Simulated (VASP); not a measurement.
# Bi2Se3 in VASP: single point with revPBE+D3(BJ)

Aim: the single point of Bi2Se3 with revPBE+D3(BJ).

All numbers are computed with VASP 6.6.1; they aren't measurements. Logs are shortened: lines on timing, memory, paths and dates and some standing lists are left out, and cuts for length are marked.

## (1) The cell of the first run

The cell holds a sheet with vacuum, 5 atoms: a = 4.101 Å, b = 4.101 Å, c = 37.840 Å, α = 90.00°, β = 90.00°, γ = 120.00°.

## (2) Single point, revPBE+D3(BJ)

INCAR

```
  PREC = Accurate
  ENCUT = 400
  EDIFF = 1E-6
  ISMEAR = 0
  SIGMA = 0.03
  LREAL = False
  LASPH = True
  NELM = 120
  ALGO = Normal
  ISIF = 2
  LWAVE = False
  LCHARG = False
  LDIPOL = True
  IDIPOL = 3
  DIPOL = 0.5 0.5 0.278
  GGA = RE
  IVDW = 12
  NBANDS = 32
  GGA_COMPAT = False
  NELMDL = -8
```

KPOINTS

```
regular mesh
0
Gamma
  12 12 1
```

POSCAR

```
Bi2Se3
1.0
    4.1010794358      0.0000000000      0.0000000000
   -2.0505397179      3.5516389743      0.0000000000
    0.0000000000      0.0000000000     37.8399999976
Se Bi
3 2
Direct
    0.6666666667      0.3333333333      0.1845888236
    0.0000000000      0.0000000000      0.2777484144
    0.3333333333      0.6666666667      0.3709080052
    0.3333333333      0.6666666667      0.2266677725
    0.6666666667      0.3333333333      0.3288290563
```

Potentials or basis: VASP PAW PBE potentials, release 64 (Se, Bi_d).

Command:

```
$ cat potpaw_PBE.64/Se/POTCAR potpaw_PBE.64/Bi_d/POTCAR > POTCAR
$ mpirun -np 1 vasp_std > vasp.out
```

OUTCAR:

```text
PREC = Accurate
   ENCUT = 400
   EDIFF = 1E-6
   ISMEAR = 0
   LREAL = False
   LASPH = True
   NELM = 120
   ISIF = 2
   GGA = RE
   IVDW = 12
   NELMDL = -8
 IVDW          = 12

 ion  position               nearest neighbor table
   1  0.667  0.333  0.185-   4 2.85   4 2.85   4 2.85
   2  0.000  0.000  0.278-   4 3.06   5 3.06   4 3.06   5 3.06   5 3.06   4 3.06
   3  0.333  0.667  0.371-   5 2.85   5 2.85   5 2.85
   4  0.333  0.667  0.227-   1 2.85   1 2.85   1 2.85   2 3.06   2 3.06   2 3.06
   5  0.667  0.333  0.329-   3 2.85   3 2.85   3 2.85   2 3.06   2 3.06   2 3.06

  LATTYP: Found a hexagonal cell.
 ALAT       =     4.1010794358
 C/A-ratio  =     9.2268390774

  Lattice vectors:

 A1 = (   4.1010794358,   0.0000000000,   0.0000000000)
 A2 = (  -2.0505397179,   3.5516389743,   0.0000000000)
 A3 = (   0.0000000000,   0.0000000000,  37.8399999976)

Analysis of symmetry for initial positions (statically):
=====================================================================
 Subroutine PRICEL returns:
 Original cell was already a primitive cell.

 Routine SETGRP: Setting up the symmetry group for a
 hexagonal supercell.

 Subroutine GETGRP returns: Found 12 space group operations
 (whereof  6 operations were pure point group operations)
 out of a pool of 24 trial point group operations.

The static configuration has the point symmetry C_3v.
 The point group associated with its full space group is D_3d.

Analysis of symmetry for dynamics (positions and initial velocities):
=====================================================================
 Subroutine PRICEL returns:
 Original cell was already a primitive cell.

 Routine SETGRP: Setting up the symmetry group for a
 hexagonal supercell.

 Subroutine GETGRP returns: Found 12 space group operations
 (whereof  6 operations were pure point group operations)
 out of a pool of 24 trial point group operations.

The dynamic configuration has the point symmetry C_3v.
 The point group associated with its full space group is D_3d.

 Subroutine INISYM returns: Found 12 space group operations
 (whereof  6 operations are pure point group operations),
 and found     1 'primitive' translations

----------------------------------------------------------------------------------------

                                     Primitive cell

  volume of cell :     551.1605

[... 96 lines left out ...]
   POTIM  = 0.5000    time-step for ionic-motion
   TEBEG  =    0.0;   TEEND  =   0.0 temperature during run
   PSTRESS=    0.0 pullay stress
   NELECT =      48.0000    total number of electrons
   NUPDOWN=      -1.0000    fix difference up-down
   EMIN   =  10.00;   EMAX   =-10.00  energy-range for DOS
   EFERMI =   0.00;   METHOD = LEGACY
   ISMEAR =     0;   SIGMA  =   0.03  broadening in eV -4-tet -1-fermi 0-gaus
   EFERMI_NEDOS =   21; number of points for ismear=-14 and -15
   IALGO  =     38    algorithm
   IMIX   =      4    mixing-type and parameters
     AMIX     =   0.40;   BMIX     =  1.00
     AMIX_MAG =   1.60;   BMIX_MAG =  1.00
  volume/ion in A,a.u.               =     110.23       743.88
  Fermi-wavevector in a.u.,A,eV,Ry     =   0.725653  1.371286  7.164458  0.526573
  Thomas-Fermi vector in A             =   1.816429
   LORBIT       =      0    0 simple, 1 ext, 2 COOP (PROOUT), +10 PAW based schemes
   GGA     = RE    functional components
   LHFCALC =     F    Hartree Fock is set to
   AEXX    =    0.0000 exact exchange contribution
   IVDW    =    12    specifies the selected vdW correction
   LEPSILON=     F    determine dielectric tensor
   LRPA    =     F    only Hartree local field effects (RPA)
 non-spin polarized calculation
 Gauss-broadening in eV      SIGMA  =   0.03
  energy-cutoff  :      400.00
  volume of cell :      551.16
 maximum number of plane-waves:     10065
 NGX is ok and might be reduce to    28

 dipolmoment           0.000000      0.000000      0.000000 electrons x Angstroem

 number of electron      47.9999987 magnetization

 dipolmoment           0.000000      0.000000     -0.000002 electrons x Angstroem

 Free energy of the ion-electron system (eV)
  ---------------------------------------------------
  ext. energy  EPLUGINS =         0.00000000
  ---------------------------------------------------
  free energy    TOTEN  =       -18.74575306 eV

  energy without entropy =      -18.74575306  energy(sigma->0) =      -18.74575306

 E-fermi :  -3.0426     XC(G=0):  -2.7377

 val. band max:       -3.1898986643   @ k =   0.1667   0.0833   0.0000
 cond. band min:      -2.1515175230   @ k =   0.0000   0.0000   0.0000
 fundamental gap:      1.0383811413
 Fermi energy:        -3.0425541965

 k-point     1 :       0.0000    0.0000    0.0000
  band No.  band energies     occupation
      1     -25.8156      2.00000
      2     -25.8156      2.00000
      3     -25.8142      2.00000
      4     -25.8142      2.00000
      5     -25.8032      2.00000
      6     -25.8006      2.00000
[... 654 lines left out ...]
     31       4.2377      0.00000
     32       4.2377      0.00000

------------------------ aborting loop because EDIFF is reached ----------------------------------------

 vacuum level on the upper side and lower side of the slab       (xc-potential included)        -0.005        -0.006

 Edisp (eV)   -3.09528

 E8    (eV) :    -2.2451

  FORCE on cell =-STRESS in cart. coord.  units (eV):
  Direction    XX          YY          ZZ          XY          YZ          ZX
  --------------------------------------------------------------------------------------
  -------------------------------------------------------------------------------------
  Total      -0.02802    -0.02802    -0.02425    -0.00000    -0.00000     0.00000
  in kB      -0.08146    -0.08146    -0.07050    -0.00000    -0.00000     0.00000
  external pressure =       -0.08 kB  Pullay stress =        0.00 kB

 VOLUME and BASIS-vectors are now :
 -----------------------------------------------------------------------------
  energy-cutoff  :      400.00
  volume of cell :      551.16
      direct lattice vectors                 reciprocal lattice vectors
     4.101079436  0.000000000  0.000000000     0.243838242  0.140780075  0.000000000
    -2.050539718  3.551638974  0.000000000     0.000000000  0.281560149  0.000000000
     0.000000000  0.000000000 37.839999998     0.000000000  0.000000000  0.026427061

 POSITION                                       TOTAL-FORCE (eV/Angst)
 -----------------------------------------------------------------------------------
      2.05054      1.18388      6.98484        -0.000000      0.000000     -0.011600
      0.00000      0.00000     10.51000        -0.000000      0.000000     -0.000000
     -0.00000      2.36776     14.03516        -0.000000      0.000000      0.011600
     -0.00000      2.36776      8.57711         0.000000      0.000000      0.008755
      2.05054      1.18388     12.44289        -0.000000      0.000000     -0.008755
 -----------------------------------------------------------------------------------
    total drift:                               -0.000000      0.000000     -0.000107

  FREE ENERGIE OF THE ION-ELECTRON SYSTEM (eV)
  ---------------------------------------------------
  free  energy   TOTEN  =       -21.8410293401 eV

  energy  without entropy=      -21.8410293401  energy(sigma->0) =      -21.84102934

 vacuum level on the upper side and lower side of the slab         2.646         2.646
```

stdout:

```text
POSCAR found type information on POSCAR SeBi
 POSCAR found :  2 types and       5 ions
 scaLAPACK will be used
 -----------------------------------------------------------------------------
|                                                                             |
|                                                                             |
|     You enforced a specific xc type in the INCAR file but a different       |
|     I HOPE YOU KNOW WHAT YOU ARE DOING!                                     |
|                                                                             |
 -----------------------------------------------------------------------------

 LDA part: xc-table for (Slater+PW92), standard interpolation
 POSCAR, INCAR and KPOINTS ok, starting setup
 FFT: planning ... GRIDC
 FFT: planning ... GRID_SOFT
 FFT: planning ... GRID
 WAVECAR not read
 entering main loop
```

Wall time 6.9 min (1 thread of Intel Xeon Platinum 8259CL at 2.50GHz (Skylake/Cascade Lake), shared host); peak memory 0.55 GiB.

Results:

```
Free energy                : -21.8410 eV
Largest force              : 0.012 eV/Å
Band gap on the k mesh     : 1.04 eV (least direct gap 1.36 eV)
Dispersion energy per atom : -0.619 eV
```

Forces in eV/Å, atoms in the order of the input:
```
Se   0.000  0.000 -0.012
Se   0.000  0.000  0.000
Se   0.000  0.000  0.012
Bi   0.000  0.000  0.009
Bi   0.000  0.000 -0.009
```

Levels at points of the mesh, in eV from the valence-band top:
```
           k point  band 21  band 22  band 23  band 24  band 25  band 26  band 27  band 28
(0.00, 0.00, 0.00)    -0.76    -0.64    -0.64    -0.32     1.04     2.23     2.23     2.79
(0.50, 0.00, 0.00)    -1.81    -1.11    -0.83    -0.58     1.76     2.84     2.84     3.65
```

Caveat: the PAW data sets were made with another functional, which shifts forces and pressure a little; spin-orbit coupling is left out, which moves the levels of the heavy elements.
